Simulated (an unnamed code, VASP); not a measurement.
One calculation of FeGe2, two programs

```
Ge Fe
1.0
    -2.97916    2.97916    2.46764
     2.97916   -2.97916    2.46764
     2.97916    2.97916   -2.46764
Ge Fe
4 2
Direct
  0.84511 0.34511 0.19021
  0.65489 0.84511 0.50000
  0.34511 0.15489 0.50000
  0.15489 0.65489 0.80979
  0.25000 0.25000 0.00000
  0.75000 0.75000 0.00000
```

Change from the starting cell: volume scaled by 1.02.

Alike in both runs: task single point; functional PBEsol; k mesh 7 × 7 × 7; occupations fermi-dirac, width 0.05 eV; collinear spin.

```csv
,VASP,unnamed code
version,VASP 6.6.1,unnamed code
potentials or method,"VASP PAW PBE potentials, release 64 (Ge_d, Fe), cutoff 520 eV","all-electron LAPW, scalar-relativistic"
```

The unnamed code gave:

- gap on the k mesh at the Fermi level (eV): none
- pressure (GPa): -7.5
- traceless stress, the component that is largest in VASP (GPa): 1.11
- rms of the force components (eV/Å): 0.070
- net moment per atom (μB): 0.42
- size of the moment on the site where the two differ most (μB): 1.40

Task: Estimate VASP's values.

Result: gap on the k mesh at the Fermi level (eV): none; pressure (GPa): -7.5; traceless stress, the component that is largest in VASP (GPa): 1.15; rms of the force components (eV/Å): 0.072; net moment per atom (μB): 0.42; size of the moment on the site where the two differ most (μB): 1.38.

VASP's potentials were made for PBE, not for PBEsol. Site moments also hang on the region over which each program counts them. Atom by atom the forces differ by 0.002 eV/Å (rms over components). A gap of «none» marks a metal or a gap that the smearing closes. The unnamed code ran all-electron here, and VASP with PAW potentials.

How long it took:

|  | VASP | unnamed code |
| --- | --- | --- |
| wall time | not given | 53 s |
| run on | 1 core | 4 threads |
| processor | Intel Xeon Platinum 8175M (Skylake/Cascade Lake) | Arm Neoverse V2 |
| launch command | `mpirun -np 1 vasp_std > vasp.out` | `dft run input.yaml --threads 4 --pin off --max-ram 14336MiB --backend cpu --events-out ev --progress --plain --runs-dir out` |

Each time is that of a single run on a host shared with other jobs, which can slow it. A run may also have computed things that aren't shown. The unnamed code was a development build.
